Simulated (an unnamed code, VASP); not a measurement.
**One calculation of Sb, two programs**

Contents of INCAR:

```
SYSTEM = Sb
PREC = Accurate
ENCUT = 520
EDIFF = 1E-6
ISMEAR = -1
SIGMA = 0.1
LREAL = .FALSE.
LASPH = .TRUE.
NELM = 80
ALGO = Normal
ISIF = 2
LWAVE = .FALSE.
LCHARG = .TRUE.
GGA = CA
LELF = .TRUE.
LVHAR = .TRUE.
NBANDS = 12
```

KPOINTS

```
Automatic mesh
0
G
  13 13 9
  0 0 0
```

File POSCAR:

```
Sb
1.0
   -3.0209306407      3.0228868247      1.6138953384
    3.0228868247     -3.0209306407      1.6138953384
    3.0564189140      3.0564189140     -1.6103125838
Sb
2
Direct
    0.9999743445      0.0000256555      0.0000000000
    0.7500256555      0.2499743445      0.5000000000
```

Input for the unnamed code:

```yaml
crystal:
  lattice:
    - [-3.0209306407, 3.0228868247, 1.6138953384]
    - [3.0228868247, -3.0209306407, 1.6138953384]
    - [3.056418914, 3.056418914, -1.6103125838]
  atoms:
    - { symbol: Sb, position: [0.9999743445, 2.56555e-05, 0.0] }
    - { symbol: Sb, position: [0.7500256555, 0.2499743445, 0.5] }
hamiltonian:
  xc: lda
  pseudopotentials:
    kind: paw
    paw:
      Sb: "pseudopotentials/Sb.paw"
basis:
  ecutwfc: 420
  fft_grid_basis: typed
kpoints:
  mp_grid: { grid: [13, 13, 9], shift: [0, 0, 0] }
magnetization:
  spin_polarized: false
scf:
  occupations: { method: fermi_dirac, width: 0.1 }
  lower_state_search: "off"
output:
  stress: true
```

Alike in both runs: task single point; functional LDA; k mesh 13 × 13 × 9; occupations fermi-dirac, width 0.1 eV; no spin polarisation.

|  | VASP | unnamed code |
| --- | --- | --- |
| version | VASP 6.6.1 | unnamed code |
| potentials or method | VASP PAW LDA potentials, release 64 (Sb), cutoff 520 eV | plane waves (420 eV) with PAW, scalar-relativistic |
| valence electrons in the cell | 10 | 30 |

VASP gave:

* pressure (GPa): -4.1
* traceless stress, the component that is largest in VASP (GPa): -0.47

Problem. What did the unnamed code give for the same quantities?

Solution. Pressure (GPa): -4.2; traceless stress, the component that is largest in VASP (GPa): -0.46.

LDA's correlation is that of Perdew and Zunger in VASP and of Perdew and Wang (1992) in the unnamed code. VASP's potentials hold 10 valence electrons a cell and the unnamed code's 30, so a difference there can come from the potentials and not from the codes.

Neither program's run includes spin-orbit coupling.

How long it took:

- unnamed code: 12 s of wall time on 2 threads of an Arm Neoverse V1.

Each time is that of a single run on a shared host, so it is rough. A run may also have computed things that aren't shown. The unnamed code was a development build. These times show the scale of the cost.
